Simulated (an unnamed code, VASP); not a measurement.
**Os in VASP and in the unnamed code**

File INCAR:

```
  PREC = Accurate
  ENCUT = 520
  EDIFF = 1E-8
  ISMEAR = -1
  SIGMA = 0.03
  LREAL = False
  LASPH = True
  NELM = 100
  ALGO = Normal
  ISIF = 2
  LWAVE = False
  LCHARG = False
  GGA = PS
  LEFG = True
  NBANDS = 10
```

Contents of KPOINTS:

```
Automatic mesh
0
Gamma
  14 14 14
```

File POSCAR:

```
Os
1.0
    0.0194500000      1.9547250000      1.9547250000
    1.9547250000      0.0194500000      1.9547250000
    1.9547250000      1.9547250000      0.0194500000
Os
1
Direct
    0.0000000000      0.0000000000      0.0000000000
```

Input for the unnamed code:

```yaml
crystal:
  lattice:
    - [0.01945, 1.954725, 1.954725]
    - [1.954725, 0.01945, 1.954725]
    - [1.954725, 1.954725, 0.01945]
  atoms:
    - { symbol: Os, position: [0.0, 0.0, 0.0] }
kpoints:
  mp_grid: { grid: [14, 14, 14] }
scf:
  occupations: { method: fermi_dirac, width: 0.03 }
hamiltonian:
  xc: pbesol
  pseudopotentials: { kind: all_electron, datasets: crystal }
output:
  forces: true
  stress: true
  eigenvalues: true
  efg: { contact_densities: true }
```

Change from the starting cell: equal xy, yz and zx shear strains of +1 %, crystal datasets.

Alike in both runs: task electric field gradients; functional PBEsol; k mesh 14 × 14 × 14; occupations fermi-dirac, width 0.03 eV; no spin polarisation.

```csv
,VASP,unnamed code
version,VASP 6.6.1,unnamed code
potentials or method,"VASP PAW PBE potentials, release 64 (Os), cutoff 520 eV","all-electron PAW with datasets made for the crystal, scalar-relativistic"
```

The unnamed code gave:

```
pressure (GPa)                                                : -19.8
traceless stress, the component that is largest in VASP (GPa) : -2.43
size of Vzz on the site where it differs most (V/Å²)          : 26.5
```

Problem. Which values does VASP return?

Solution. Pressure (GPa): -19.9; traceless stress, the component that is largest in VASP (GPa): -2.42; size of Vzz on the site where it differs most (V/Å²): 32.3.

VASP's potentials were made for PBE, not for PBEsol. The unnamed code ran all-electron here, and VASP with PAW potentials.

Neither program's run includes spin-orbit coupling.

Run times:

- unnamed code: 9.2 s of wall time on 1 thread of an Intel Xeon 6975P-C (Granite Rapids), started by `dft run input.yaml --threads 1 --pin off --max-ram 3072MiB --backend cpu --events-out ev --progress --plain --runs-dir out`.

Each run was timed once on a shared host, so it is rough. A run may also have computed things that aren't shown. The unnamed code was a development build. These times show the scale of the cost.
